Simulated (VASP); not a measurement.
# MnRuN2 (P-3m1) in VASP: single point with PBE

Aim: the single point of MnRuN2 with PBE.

All numbers are computed with VASP 6.6.1; they aren't measurements. Logs are shortened: lines on timing, memory, paths and dates and some standing lists are left out, and cuts for length are marked.

## 1. The cell of the first run

Symmetry: P-3m1, No. 164, trigonal system. The conventional cell has a = 2.852 Å, b = 2.852 Å, c = 5.174 Å, α = 90.00°, β = 90.00°, γ = 120.00°. Within 2.7 Å of Mn (site symmetry -3m) lie 6 N at 2.02 Å and 2 Ru at 2.59 Å. Within 2.9 Å of Ru (site symmetry -3m) lie 6 N at 2.17 Å and 2 Mn at 2.59 Å and 6 Ru at 2.85 Å. N (site symmetry 3m) has 3 Mn at 2.02 Å and 3 Ru at 2.17 Å within 2.7 Å.

The cell was generated, and may not be a known phase.

## 2. Single point, PBE, collinear spin, ferromagnetic start

INCAR

```
SYSTEM = MnRuN2
  PREC = Accurate
  ENCUT = 600
  EDIFF = 1E-6
  ISMEAR = 0
  SIGMA = 0.15
  LREAL = .FALSE.
  LASPH = .TRUE.
  NELM = 200
  ALGO = Normal
  ISIF = 2
  LWAVE = .FALSE.
  LCHARG = .FALSE.
  ISPIN = 2
  MAGMOM = 4 1 0 0
  LORBIT = 11
  LMAXMIX = 4
  GGA = PE
  NBANDS = 30
  GGA_COMPAT = .FALSE.
```

KPOINTS

```
regular mesh
0
G
  5 5 3
  0 0 0
```

POSCAR

```
MnRuN2
1.0
    2.8522276708      0.0000000026      0.0000000000
   -1.4261138376      2.4701016190      0.0000000000
    0.0000000000      0.0000000000      5.1736398538
Mn Ru N
1 1 2
Direct
    0.0000000000      0.0000000000      0.5000000000
    0.0000000000      0.0000000000      0.0000000000
    0.6666666667      0.3333333333      0.2729143464
    0.3333333333      0.6666666667      0.7270856536
```

Potentials or basis: VASP PAW PBE potentials, release 64 (Mn_pv, Ru_pv, N).

On the command line:

```
$ cat potpaw_PBE.64/Mn_pv/POTCAR potpaw_PBE.64/Ru_pv/POTCAR potpaw_PBE.64/N/POTCAR > POTCAR
$ mpirun -np 1 vasp_std > vasp.out
```

OUTCAR:

```text
SYSTEM = MnRuN2
   PREC = Accurate
   ENCUT = 600
   EDIFF = 1E-6
   ISMEAR = 0
   LREAL = .FALSE.
   LASPH = .TRUE.
   NELM = 200
   ISIF = 2
   ISPIN = 2
   LORBIT = 11
   GGA = PE

 ion  position               nearest neighbor table
   1  0.000  0.000  0.500-   3 2.02   4 2.02   4 2.02   3 2.02   3 2.02   4 2.02   2 2.59   2 2.59

   2  0.000  0.000  0.000-   3 2.17   4 2.17   4 2.17   3 2.17   3 2.17   4 2.17   1 2.59   1 2.59

   3  0.667  0.333  0.273-   1 2.02   1 2.02   1 2.02   2 2.17   2 2.17   2 2.17
   4  0.333  0.667  0.727-   1 2.02   1 2.02   1 2.02   2 2.17   2 2.17   2 2.17

  LATTYP: Found a hexagonal cell.
 ALAT       =     2.8522276708
 C/A-ratio  =     1.8138944190

  Lattice vectors:

 A1 = (   2.8522276708,   0.0000000026,   0.0000000000)
 A2 = (  -1.4261138376,   2.4701016190,   0.0000000000)
 A3 = (   0.0000000000,   0.0000000000,   5.1736398538)

Analysis of symmetry for initial positions (statically):
=====================================================================
 Subroutine PRICEL returns:
 Original cell was already a primitive cell.

 Routine SETGRP: Setting up the symmetry group for a
 hexagonal supercell.

 Subroutine GETGRP returns: Found 12 space group operations
 (whereof 12 operations were pure point group operations)
 out of a pool of 24 trial point group operations.

The static configuration has the point symmetry D_3d.

Analysis of symmetry for dynamics (positions and initial velocities):
=====================================================================
 Subroutine PRICEL returns:
 Original cell was already a primitive cell.

 Routine SETGRP: Setting up the symmetry group for a
 hexagonal supercell.

 Subroutine GETGRP returns: Found 12 space group operations
 (whereof 12 operations were pure point group operations)
 out of a pool of 24 trial point group operations.

The dynamic configuration has the point symmetry D_3d.

Analysis of structural, dynamic, and magnetic symmetry:
=====================================================================
 Subroutine PRICEL returns:
 Original cell was already a primitive cell.

 Routine SETGRP: Setting up the symmetry group for a
 hexagonal supercell.

 Subroutine GETGRP returns: Found 12 space group operations
 (whereof 12 operations were pure point group operations)
 out of a pool of 24 trial point group operations.

The overall configuration has the point symmetry D_3d.

 Subroutine INISYM returns: Found 12 space group operations
 (whereof 12 operations are pure point group operations),
 and found     1 'primitive' translations

----------------------------------------------------------------------------------------

                                     Primitive cell

  volume of cell :      36.4498

  direct lattice vectors                    reciprocal lattice vectors
     2.852227671  0.000000003  0.000000000     0.350603148  0.202420822  0.000000000
    -1.426113838  2.470101619  0.000000000    -0.000000000  0.404841644  0.000000000
     0.000000000  0.000000000  5.173639854     0.000000000  0.000000000  0.193287517

  length of vectors
     2.852227671  2.852227671  5.173639854     0.404841644  0.404841644  0.193287517

  position of ions in fractional coordinates (direct lattice)
     0.000000000  0.000000000  0.500000000
     0.000000000  0.000000000  0.000000000
     0.666666667  0.333333333  0.272914346
     0.333333333  0.666666667  0.727085654

  ion indices of the primitive-cell ions
   primitive index   ion index
                 1           1
                 2           2
                 3           3
                 4           4

----------------------------------------------------------------------------------------

 KPOINTS: regular mesh

Automatic generation of k-mesh.
 Grid dimensions read from file:
 generate k-points for:    5    5    3

 Generating k-lattice:

  Cartesian coordinates                     Fractional coordinates (reciprocal lattice)
     0.070120630  0.040484164  0.000000000     0.200000000  0.000000000  0.000000000
    -0.000000000  0.080968329  0.000000000     0.000000000  0.200000000  0.000000000
     0.000000000  0.000000000  0.064429172     0.000000000  0.000000000  0.333333333

  Length of vectors
     0.080968329  0.080968329  0.064429172

  Shift w.r.t. Gamma in fractional coordinates (k-lattice)
     0.000000000  0.000000000  0.000000000

 Subroutine IBZKPT returns following result:
 ===========================================

 Found     12 irreducible k-points:

 Following reciprocal coordinates:
            Coordinates               Weight
  0.000000  0.000000  0.000000      1.000000
  0.200000 -0.000000  0.000000      6.000000
  0.400000 -0.000000  0.000000      6.000000
  0.200000  0.200000  0.000000      6.000000
  0.400000  0.200000  0.000000      6.000000
  0.000000  0.000000  0.333333      2.000000
  0.200000 -0.000000  0.333333      6.000000
 -0.000000  0.200000  0.333333      6.000000
  0.400000 -0.000000  0.333333      6.000000
 -0.000000  0.400000  0.333333      6.000000
  0.200000  0.200000  0.333333     12.000000
  0.400000  0.200000  0.333333     12.000000
   k-points           NKPTS =     12   k-points in BZ     NKDIM =     12   number of bands    NBANDS=     30
   number of dos      NEDOS =    301   number of ions     NIONS =      4
   total plane-waves  NPLWV =  24192
   dimension x,y,z NGX =    24 NGY =   24 NGZ =   42
   dimension x,y,z NGXF=    48 NGYF=   48 NGZF=   84
   ions per type =               1   1   2
   NGX,Y,Z   is equivalent  to a cutoff of  13.99, 13.99, 13.50 a.u.
   NGXF,Y,Z  is equivalent  to a cutoff of  27.98, 27.98, 26.99 a.u.
 SYSTEM =  MnRuN2
   PREC   = accura    normal or accurate (medium, high low for compatibility)
   ISTART =      0    job   : 0-new  1-cont  2-samecut
   ICHARG =      2    charge: 1-file 2-atom 10-const
   ISPIN  =      2    spin polarized calculation?
   LNONCOLLINEAR =      F non collinear calculations
   LSORBIT =      F    spin-orbit coupling
   LASPH  =      T    aspherical Exc in radial PAW
   ENCUT  =  600.0 eV  44.10 Ry    6.64 a.u.   5.70  5.70 10.33*2*pi/ulx,y,z
   NELM   =    200;   NELMIN=  2; NELMDL= -5     # of ELM steps
   EDIFF  = 0.1E-05   stopping-criterion for ELM
   LREAL  =      F    real-space projection
   EDIFFG = 0.1E-04   stopping-criterion for IOM
   NSW    =      0    number of steps for IOM
   IBRION =     -1    ionic relax: 0-MD 1-quasi-New 2-CG
   NFREE  =      0    steps in history (QN), initial steepest desc. (CG)
   ISIF   =      2    stress and relaxation
   ISYM   =      2    0-nonsym 1-usesym 2-fastsym
   POTIM  = 0.5000    time-step for ionic-motion
   TEBEG  =    0.0;   TEEND  =   0.0 temperature during run
   PSTRESS=    0.0 pullay stress
   NELECT =      37.0000    total number of electrons
   NUPDOWN=      -1.0000    fix difference up-down
   EMIN   =  10.00;   EMAX   =-10.00  energy-range for DOS
   EFERMI =   0.00;   METHOD = LEGACY
   ISMEAR =     0;   SIGMA  =   0.15  broadening in eV -4-tet -1-fermi 0-gaus
   EFERMI_NEDOS =   21; number of points for ismear=-14 and -15
   IALGO  =     38    algorithm
   IMIX   =      4    mixing-type and parameters
     AMIX     =   0.40;   BMIX     =  1.00
     AMIX_MAG =   1.60;   BMIX_MAG =  1.00
  volume/ion in A,a.u.               =       9.11        61.49
  Fermi-wavevector in a.u.,A,eV,Ry     =   1.645295  3.109156 36.830894  2.706994
  Thomas-Fermi vector in A             =   2.735116
   LORBIT       =     11    0 simple, 1 ext, 2 COOP (PROOUT), +10 PAW based schemes
   GGA     = PE    functional components
   LHFCALC =     F    Hartree Fock is set to
   AEXX    =    0.0000 exact exchange contribution
   IVDW    =     0    specifies the selected vdW correction
   LEPSILON=     F    determine dielectric tensor
   LRPA    =     F    only Hartree local field effects (RPA)
 spin polarized calculation
 Gauss-broadening in eV      SIGMA  =   0.15
  energy-cutoff  :      600.00
  volume of cell :       36.45
 maximum number of plane-waves:      1232
 NGX is ok and might be reduce to    24

 number of electron      36.9999995 magnetization       1.6611796

 Free energy of the ion-electron system (eV)
  ---------------------------------------------------
  ext. energy  EPLUGINS =         0.00000000
  ---------------------------------------------------
  free energy    TOTEN  =       -34.23493210 eV

  energy without entropy =      -34.21481195  energy(sigma->0) =      -34.22487203

 E-fermi :  11.2777     XC(G=0): -13.7306

 val. band max:       11.2714586845   @ k =   0.0000   0.0000   0.3333
 cond. band min:      11.4132761556   @ k =  -0.0000   0.2000   0.3333
 fundamental gap:      0.1418174711
 Fermi energy:        11.2776696701

 spin component 1

 k-point     1 :       0.0000    0.0000    0.0000
  band No.  band energies     occupation
      1     -38.5636      1.00000
      2     -38.4633      1.00000
      3     -38.4633      1.00000
      4     -32.5471      1.00000
      5     -31.9203      1.00000
      6     -31.9203      1.00000
[... 385 lines left out ...]
     29      24.0577      0.00000
     30      24.4289      0.00000
 Fermi energy:        11.2776696701

 spin component 2

 k-point     1 :       0.0000    0.0000    0.0000
  band No.  band energies     occupation
      1     -36.4174      1.00000
      2     -36.0817      1.00000
      3     -36.0817      1.00000
      4     -32.8910      1.00000
      5     -32.3214      1.00000
      6     -32.3214      1.00000
[... 385 lines left out ...]
     29      24.5319      0.00000
     30      24.6378      0.00000

------------------------ aborting loop because EDIFF is reached ----------------------------------------

  FORCE on cell =-STRESS in cart. coord.  units (eV):
  Direction    XX          YY          ZZ          XY          YZ          ZX
  --------------------------------------------------------------------------------------
  -------------------------------------------------------------------------------------
  Total       -0.0317771     -0.0317771      0.0650128     -0.0000000     -0.0000000     -0.0000000
  in kB       -1.3967840     -1.3967840      2.8576836     -0.0000000     -0.0000000     -0.0000000
  external PRESSURE =       0.0213719 kB  Pullay stress =       0.0000000 kB

 VOLUME and BASIS-vectors are now :
 -----------------------------------------------------------------------------
  energy-cutoff  :      600.00
  volume of cell :       36.45
      direct lattice vectors                 reciprocal lattice vectors
     2.852227671  0.000000003  0.000000000     0.350603148  0.202420822  0.000000000
    -1.426113838  2.470101619  0.000000000    -0.000000000  0.404841644  0.000000000
     0.000000000  0.000000000  5.173639854     0.000000000  0.000000000  0.193287517

 POSITION                                       TOTAL-FORCE (eV/Angst)
 -----------------------------------------------------------------------------------
      0.00000      0.00000      2.58682        -0.000000      0.000000     -0.000000
      0.00000      0.00000      0.00000         0.000000      0.000000     -0.000000
      1.42611      0.82337      1.41196         0.000000      0.000000     -0.103525
     -0.00000      1.64673      3.76168        -0.000000     -0.000000      0.103525
 -----------------------------------------------------------------------------------
    total drift:                               -0.000000      0.000000      0.000000

  FREE ENERGIE OF THE ION-ELECTRON SYSTEM (eV)
  ---------------------------------------------------
  free  energy   TOTEN  =       -34.2349321019 eV

  energy  without entropy=      -34.2148119548  energy(sigma->0) =      -34.22487203

 total charge

# of ion       s       p       d       tot
------------------------------------------
    1        0.317   6.394   5.170  11.881
    2        0.300   6.297   5.999  12.596
    3        1.236   2.421   0.000   3.657
    4        1.236   2.421   0.000   3.657
--------------------------------------------------
tot          3.090  17.532  11.169  31.791

 magnetization (x)

# of ion       s       p       d       tot
------------------------------------------
    1        0.014   0.017   2.101   2.132
    2       -0.002  -0.002  -0.476  -0.479
    3       -0.000  -0.010   0.000  -0.010
    4       -0.000  -0.010   0.000  -0.010
--------------------------------------------------
tot          0.012  -0.005   1.626   1.633
```

Run time: 64 s. Hardware: 1 thread of Intel Xeon 8481C, shared host; peak memory 0.19 GiB.

Results:

```yaml
Free_energy: -34.2349 eV
Pressure: 0.0 GPa
Largest_force: 0.104 eV/Å
Net_moment: 1.66 μB per cell
Site_moments: Mn +2.13; Ru -0.48; N -0.01 μB
Valence_electrons_inside_the_program's_atomic_spheres: Mn 11.88; Ru 12.60; N 3.66
```

Forces on the atoms (eV/Å):
```
Mn   0.000  0.000  0.000
Ru   0.000  0.000  0.000
N    0.000  0.000 -0.104
N    0.000  0.000  0.104
```

Stress tensor (GPa, compression positive):
```
-0.14  0.00  0.00
 0.00 -0.14  0.00
 0.00  0.00  0.29
```

Caveat: the k points lie up to 0.51 Å⁻¹ apart; an empty level that is flat over the whole mesh can mark a ghost state of the potentials, or a narrow d or f band; a cell with one magnetic atom can't hold antiferromagnetic order, which such compounds often take. With open d or f shells a metallic result of PBE can be an artefact of self-interaction; +U or a hybrid may open a gap.
